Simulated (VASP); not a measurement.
# GaAs in VASP: a series of runs, part 2 of 2

VASP 6.6.1. The steps go on from the part before.

## Step 3: Single point, LDA

This run uses another cell than the first one.

The input, INCAR:

```
  ALGO = Normal
  DIPOL = 0.5 0.5 0.500
  EDIFF = 1E-6
  ENCUT = 400
  GGA = CA
  GGA_COMPAT = F
  IDIPOL = 3
  ISIF = 2
  ISMEAR = 0
  LASPH = T
  LCHARG = F
  LDIPOL = T
  LREAL = F
  LWAVE = F
  NBANDS = 16
  NELM = 120
  NELMDL = -8
  PREC = Accurate
  SIGMA = 0.02
```

The input, KPOINTS:

```
k-points
0
Gamma
  12 12 1
```

The input, POSCAR:

```
GaAs
1.0
    4.0240000000      0.0000000000      0.0000000000
   -2.0120000000      3.4848862248      0.0000000000
    0.0000000000      0.0000000000     28.0000000000
Ga As
1 1
Direct
    0.3333333333      0.6666666667      0.5076607143
    0.6666666667      0.3333333333      0.4923392857
```

Potentials or basis: VASP PAW LDA potentials, release 64 (Ga_d, As).

Started as:

```
> cat potpaw_LDA.64/Ga_d/POTCAR potpaw_LDA.64/As/POTCAR > POTCAR
> mpirun -np 1 vasp_std > vasp.out
```

OUTCAR:

```text
EDIFF = 1E-6
   ENCUT = 400
   GGA = CA
   ISIF = 2
   ISMEAR = 0
   LASPH = T
   LREAL = F
   NELM = 120
   NELMDL = -8
   PREC = Accurate

 ion  position               nearest neighbor table
   1  0.333  0.667  0.508-   2 2.36   2 2.36   2 2.36
   2  0.667  0.333  0.492-   1 2.36   1 2.36   1 2.36

  LATTYP: Found a hexagonal cell.
 ALAT       =     4.0240000000
 C/A-ratio  =     6.9582504970

  Lattice vectors:

 A1 = (   4.0240000000,   0.0000000000,   0.0000000000)
 A2 = (  -2.0120000000,   3.4848862248,   0.0000000000)
 A3 = (   0.0000000000,   0.0000000000,  28.0000000000)

Analysis of symmetry for initial positions (statically):
=====================================================================
 Subroutine PRICEL returns:
 Original cell was already a primitive cell.

 Routine SETGRP: Setting up the symmetry group for a
 hexagonal supercell.

 Subroutine GETGRP returns: Found  6 space group operations
 (whereof  6 operations were pure point group operations)
 out of a pool of 24 trial point group operations.

The static configuration has the point symmetry C_3v.

Analysis of symmetry for dynamics (positions and initial velocities):
=====================================================================
 Subroutine PRICEL returns:
 Original cell was already a primitive cell.

 Routine SETGRP: Setting up the symmetry group for a
 hexagonal supercell.

 Subroutine GETGRP returns: Found  6 space group operations
 (whereof  6 operations were pure point group operations)
 out of a pool of 24 trial point group operations.

The dynamic configuration has the point symmetry C_3v.

 Subroutine INISYM returns: Found  6 space group operations
 (whereof  6 operations are pure point group operations),
 and found     1 'primitive' translations

----------------------------------------------------------------------------------------

                                     Primitive cell

  volume of cell :     392.6491

[... 108 lines left out ...]
   LHFCALC =     F    Hartree Fock is set to
   AEXX    =    0.0000 exact exchange contribution
   IVDW    =     0    specifies the selected vdW correction
   LEPSILON=     F    determine dielectric tensor
   LRPA    =     F    only Hartree local field effects (RPA)
 non-spin polarized calculation
 Gauss-broadening in eV      SIGMA  =   0.02
  energy-cutoff  :      400.00
  volume of cell :      392.65
 maximum number of plane-waves:      7243
 NGX is ok and might be reduce to    28
   NGX = 13   NGY = 13   NGZ = 91

 dipolmoment           0.000000      0.000000      0.000002 electrons x Angstroem

 number of electron      18.0000017 magnetization

 dipolmoment           0.000000      0.000000     -0.042309 electrons x Angstroem

 Free energy of the ion-electron system (eV)
  ---------------------------------------------------
  ext. energy  EPLUGINS =         0.00000000
  ---------------------------------------------------
  free energy    TOTEN  =        -8.53488773 eV

  energy without entropy =       -8.53488773  energy(sigma->0) =       -8.53488773

 E-fermi :  -4.2861     XC(G=0):  -1.6220

 val. band max:       -4.4101462745   @ k =   0.3333   0.3333   0.0000
 cond. band min:      -3.7500128936   @ k =   0.0000   0.0000   0.0000
 fundamental gap:      0.6601333809
 Fermi energy:        -4.2861256624

 k-point     1 :       0.0000    0.0000    0.0000
  band No.  band energies     occupation
      1     -19.2574      2.00000
      2     -19.1531      2.00000
      3     -19.1531      2.00000
      4     -19.0998      2.00000
      5     -19.0998      2.00000
      6     -15.8592      2.00000
[... 338 lines left out ...]
      3     -19.1344      2.00000
      4     -19.1088      2.00000
      5     -19.0838      2.00000
      6     -14.1343      2.00000
[... 8 lines left out ...]
     15       3.3203      0.00000
     16       3.7660      0.00000

------------------------ aborting loop because EDIFF is reached ----------------------------------------

 vacuum level on the upper side and lower side of the slab       (xc-potential included)        -0.276         0.259

  FORCE on cell =-STRESS in cart. coord.  units (eV):
  Direction    XX          YY          ZZ          XY          YZ          ZX
  --------------------------------------------------------------------------------------
  -------------------------------------------------------------------------------------
  Total       -0.9407474     -0.9407474     -0.0014116      0.0000000     -0.0000000     -0.0000000
  in kB       -3.8386542     -3.8386542     -0.0057598      0.0000000     -0.0000000     -0.0000000
  external PRESSURE =      -2.5610228 kB  Pullay stress =       0.0000000 kB

 VOLUME and BASIS-vectors are now :
 -----------------------------------------------------------------------------
  energy-cutoff  :      400.00
  volume of cell :      392.65
      direct lattice vectors                 reciprocal lattice vectors
     4.024000000  0.000000000  0.000000000     0.248508946  0.143476707  0.000000000
    -2.012000000  3.484886225  0.000000000     0.000000000  0.286953414  0.000000000
     0.000000000  0.000000000 28.000000000     0.000000000  0.000000000  0.035714286

 POSITION                                       TOTAL-FORCE (eV/Angst)
 -----------------------------------------------------------------------------------
     -0.00000      2.32326     14.21450         0.000000     -0.000000      0.135867
      2.01200      1.16163     13.78550        -0.000000      0.000000     -0.135867
 -----------------------------------------------------------------------------------
    total drift:                                0.000000     -0.000000      0.001024

  FREE ENERGIE OF THE ION-ELECTRON SYSTEM (eV)
  ---------------------------------------------------
  free  energy   TOTEN  =        -8.5348877266 eV

  energy  without entropy=       -8.5348877266  energy(sigma->0) =       -8.53488773

 vacuum level on the upper side and lower side of the slab         0.732         1.280
```

OSZICAR:

```text
N       E                     dE             d eps       ncg     rms          rms(c)
DAV:   1     0.696477402048E+02    0.69648E+02   -0.63318E+03   760   0.653E+02
DAV:   2    -0.217793536146E+01   -0.71826E+02   -0.69246E+02   768   0.156E+02
DAV:   3    -0.859722162883E+01   -0.64193E+01   -0.63835E+01   744   0.485E+01
[... 17 lines left out ...]
DAV:  21    -0.853487437018E+01   -0.21681E-04   -0.14096E-06   600   0.663E-03    0.418E-04
DAV:  22    -0.853488186724E+01   -0.74971E-05   -0.24123E-07   632   0.252E-03    0.464E-04
DAV:  23    -0.853488615310E+01   -0.42859E-05   -0.17033E-07   600   0.246E-03    0.122E-04
DAV:  24    -0.853488726514E+01   -0.11120E-05   -0.15899E-08   664   0.671E-04    0.106E-04
DAV:  25    -0.853488772662E+01   -0.46148E-06   -0.44293E-09   616   0.429E-04
   1 F= -.85348877E+01 E0= -.85348877E+01  d E =-.312818E-20
```

Wall time 2.9 min (1 thread of Intel Xeon 8481C, shared host); peak memory 0.34 GiB.

What came out:

| Item | Value |
| --- | --- |
| Free energy | -8.5349 eV |
| Largest force | 0.136 eV/Å |
| Band gap on the k mesh | 0.66 eV (least direct gap 1.11 eV) |

Forces on the atoms (eV/Å):
```
Ga   0.000  0.000  0.136
As   0.000  0.000 -0.136
```

Caveat: semilocal functionals underestimate gaps, and a narrow one can read as zero.

## Step 4: Single point, LDA

This run uses another cell than the first one.

The input, INCAR:

```
PREC     = Accurate       # precision mode
ENCUT    = 400            # plane-wave cutoff, eV
EDIFF    = 1E-6           # SCF threshold, eV
ISMEAR   = 0              # smearing method
SIGMA    = 0.02           # smearing width, eV
LREAL    = False          # projectors in reciprocal space
LASPH    = True           # aspherical terms in the spheres
NELM     = 120            # most SCF steps
ALGO     = Normal         # electronic algorithm
ISIF     = 2              # what is computed and relaxed
LWAVE    = False          # write WAVECAR
LCHARG   = False          # write CHGCAR
LDIPOL   = True         
IDIPOL   = 3            
DIPOL    = 0.5 0.5 0.500
NBANDS   = 16             # bands
GGA_COMPAT= False        
NELMDL   = -8
```

The input, KPOINTS:

```
Automatic mesh
0
Gamma
  12 12 1
```

The input, POSCAR:

```
GaAs
1.0
    4.0870000000      0.0000000000      0.0000000000
   -2.0435000000      3.5394458253      0.0000000000
    0.0000000000      0.0000000000     28.0000000000
Ga As
1 1
Direct
    0.3333333333      0.6666666667      0.5127500000
    0.6666666667      0.3333333333      0.4872500000
```

Started as:

```
> cat potpaw_LDA.64/Ga_d/POTCAR potpaw_LDA.64/As/POTCAR > POTCAR
> mpirun -np 1 vasp_std > vasp.out
```

Wall time 2.3 min (1 thread of Intel Xeon 8481C, shared host); peak memory 0.34 GiB.

It converged, with:

| Quantity | Value |
| --- | --- |
| Free energy | -8.4150 eV |
| Largest force | 0.731 eV/Å |
| Band gap on the k mesh | 1.02 eV |

Forces in eV/Å, atoms in the order of the input:
```
Ga   0.000  0.000 -0.731
As   0.000  0.000  0.731
```

Levels at points of the mesh, in eV from the valence-band top:
```
           k point  band 7  band 8  band 9  band 10  band 11  band 12
(0.00, 0.00, 0.00)   -2.76    0.00    0.00     1.02     3.08     4.93
(0.50, 0.00, 0.00)   -5.72   -1.32   -0.66     1.44     2.66     6.01
```

## Step 5: Single point, LDA

This run uses another cell than the first one.

The input, INCAR:

```
SYSTEM = GaAs
ALGO = Normal ; DIPOL = 0.5 0.5 0.500
EDIFF = 1E-6 ; ENCUT = 400
GGA = CA ; GGA_COMPAT = .FALSE.
IDIPOL = 3 ; ISIF = 2
ISMEAR = 0 ; LASPH = .TRUE.
LCHARG = .TRUE. ; LDIPOL = .TRUE.
LELF = .TRUE. ; LREAL = .FALSE.
LVACPOTAV = .TRUE. ; LVHAR = .TRUE.
LWAVE = .FALSE. ; NBANDS = 16
NELM = 120 ; NELMDL = -8
PREC = Accurate ; SIGMA = 0.02
```

The input, KPOINTS:

```
k-points
0
G
  12 12 1
  0 0 0
```

The input, POSCAR:

```
GaAs
1.0
    3.8970000000      0.0000000000      0.0000000000
   -1.9485000000      3.3749009985      0.0000000000
    0.0000000000      0.0000000000     28.0000000000
Ga As
1 1
Direct
    0.3333333333      0.6666666667      0.5051071429
    0.6666666667      0.3333333333      0.4948928571
```

Started as:

```
> cat potpaw_LDA.64/Ga_d/POTCAR potpaw_LDA.64/As/POTCAR > POTCAR
> mpirun -np 1 vasp_std > vasp.out
```

Wall time 2.4 min (1 thread of Intel Xeon (Emerald Rapids), shared host); peak memory 0.34 GiB.

It converged, with:

| Quantity | Value |
| --- | --- |
| Free energy | -8.4620 eV |
| Largest force | 0.370 eV/Å |
| Band gap on the k mesh | 1.16 eV (least direct gap 1.68 eV) |

Forces in eV/Å, atoms in the order of the input:
```
Ga   0.000  0.000  0.370
As   0.000  0.000 -0.370
```

Levels at points of the mesh, in eV from the valence-band top:
| k point | band 5 | band 6 | band 7 | band 8 | band 9 | band 10 | band 11 | band 12 | band 13 | band 14 |
| --- | --- | --- | --- | --- | --- | --- | --- | --- | --- | --- |
| (0.00, 0.00, 0.00) | -14.84 | -11.94 | -2.53 | -0.53 | -0.53 | 1.16 | 3.88 | 4.91 | 4.91 | 5.14 |
| (0.50, 0.00, 0.00) | -14.84 | -10.28 | -6.74 | -2.20 | -0.50 | 1.92 | 2.31 | 6.86 | 7.31 | 7.98 |

## Step 6: The runs side by side

| cell | gap on the mesh (eV) | largest force (eV/Å) |
| --- | --- | --- |
| a = 3.833, b = 3.833, c = 28.000 Å, angles 90.0, 90.0, 120.0°, 2 atoms, atomic positions A | 1.22 | 0.30 |
| a = 4.024, b = 4.024, c = 28.000 Å, angles 90.0, 90.0, 120.0°, 2 atoms, atomic positions B | 0.66 | 0.14 |
| a = 4.087, b = 4.087, c = 28.000 Å, angles 90.0, 90.0, 120.0°, 2 atoms, atomic positions A | 1.02 | 0.73 |
| a = 3.897, b = 3.897, c = 28.000 Å, angles 90.0, 90.0, 120.0°, 2 atoms, atomic positions C | 1.16 | 0.37 |

Alike in all rows: task single point; level LDA; potentials or basis VASP PAW LDA potentials, release 64 (Ga_d, As); no spin polarisation; k mesh 12 × 12 × 1; cutoff (eV) 400; smearing gaussian 0.02 eV.

Caveats: semilocal functionals underestimate gaps, and a narrow one can read as zero (at least some runs).

Total energies depend on the potentials used, so only differences within one code and one set of settings carry meaning.
